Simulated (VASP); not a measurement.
Wanted: the native input for a VASP 6.6.1 run.

```
Task                   : relaxation of cell and atoms
Functional             : PBE
Potentials or basis    : VASP PAW PBE potentials, release 64 (Si, P)
Cutoff                 : 500 eV
k mesh                 : 4 × 4 × 4
Occupations            : gaussian, width 0.2 eV
Spin                   : no spin polarisation
Dipole correction      : no
Further INCAR settings : ALGO = Normal; EDIFF = 1e-07; IBRION = 2; EDIFFG = -0.08; NSW = 36; ISIF = 3
```

The structure of Si2P3 lies in POSCAR:

```
Si2P3
1.0
    4.7733507400      0.0000000000      0.0000000000
    0.0000000000      4.7733507400      0.0000000000
    0.0000000000      0.0000000000      4.7733507400
Si P
2 3
Direct
    0.0000000000      0.0000000000      0.0000000000
    0.5000000000      0.5000000000      0.5000000000
    0.0000000000      0.5000000000      0.5000000000
    0.5000000000      0.0000000000      0.5000000000
    0.5000000000      0.5000000000      0.0000000000
```

The cell was generated, and may not be a known phase.

The input as run:

INCAR

```
SYSTEM = Si2P3
ALGO     = Normal         ! electronic algorithm
EDIFF    = 1E-7           ! SCF threshold, eV
EDIFFG   = -0.08          ! ionic threshold
ENCUT    = 500            ! plane-wave cutoff, eV
GGA      = PE             ! functional
GGA_COMPAT= .False.      
IBRION   = 2              ! ionic algorithm
ISIF     = 3              ! what is computed and relaxed
ISMEAR   = 0              ! smearing method
LASPH    = .True.         ! aspherical terms in the spheres
LCHARG   = .False.        ! write CHGCAR
LREAL    = .False.        ! projectors in reciprocal space
LWAVE    = .False.        ! write WAVECAR
NELM     = 120            ! most SCF steps
NELMIN   = 4            
NSW      = 36             ! ionic steps
PREC     = Accurate       ! precision mode
SIGMA    = 0.2            ! smearing width, eV
```

KPOINTS

```
k-points
0
Gamma
  4 4 4
  0 0 0
```

Potentials or basis: VASP PAW PBE potentials, release 64 (Si, P).

Launch:

```bash
$ cat potpaw_PBE.64/Si/POTCAR potpaw_PBE.64/P/POTCAR > POTCAR
$ mpirun -np 1 vasp_std > vasp.out
```

Results of the run:

The relaxed volume is 18.09 Å³/atom. The relaxed cell is a = 4.489 Å, b = 4.489 Å, c = 4.489 Å, α = 90.00°, β = 90.00°, γ = 90.00°. The space group after relaxing (to 0.1 Å) is Pm-3m (No. 221). The energy gained by relaxing is 131.1 meV/atom. The ionic steps are 3, the pressure after relaxing is 0.0 GPa and the band gap on the k mesh is zero (an odd number of electrons rules out a gap without spin polarisation).

Caveat: the volume moved by over 15 % at a fixed basis, so the end points are rough; an odd number of electrons without spin polarisation forces a metal; a magnetic or distorted state may lie lower.

Wall time 38 s on 1 thread of Intel(R) Xeon(R) Processor (Emerald Rapids), on a shared host, peak memory 0.2 GiB.
